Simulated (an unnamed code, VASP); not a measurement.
**BP in VASP and in the unnamed code**

```xyz
2
Lattice="0.0170 2.2690 2.2690 2.2860 0.0000 2.2860 2.2690 2.2690 0.0170" Properties=species:S:1:pos:R:3 pbc="T T T"
B     0.0000    0.0000    0.0000
P     3.4290    3.4035    3.4290
```

Change from the starting cell: strain +0.0150 x Voigt [0, 0, 0, 0, 1, 0], atoms carried along.

Alike in both runs: task single point; functional PBE; k mesh 10 × 10 × 10; occupations gaussian, width 0.05 eV; no spin polarisation.

```csv
,VASP,unnamed code
version,VASP 6.6.1,unnamed code
potentials or method,"VASP PAW PBE potentials, release 64 (B, P), cutoff 520 eV","scalar-relativistic, plane waves, PAW"
valence electrons in the cell,8,8
```

```csv
,VASP,unnamed code,unnamed code less VASP
gap on the k mesh at the Fermi level (eV),1.20,1.21,+0.005
least direct gap on the mesh (eV),3.23,3.23,+0.004
pressure (GPa),0.9,1.2,+0.23
"traceless stress, the component that is largest in VASP (GPa)",-3.10,-3.10,+0.003
rms of the force components (eV/Å),0.063,0.064,+0.0007
```

Atom by atom the forces differ by 0.001 eV/Å (rms over components). The functional is the same, so the differences come from potentials, cutoffs and numerics.

How long it took:

- unnamed code: 3.1 s of wall time on 1 thread of an Arm Neoverse V2, started by `dft run input.yaml --threads 1 --pin off --max-ram 2560MiB --backend cpu --events-out ev --progress --plain --runs-dir out`.

Each time is that of a single run on a shared host, so it is rough. A run may also have computed things that aren't shown. The unnamed code was a development build.
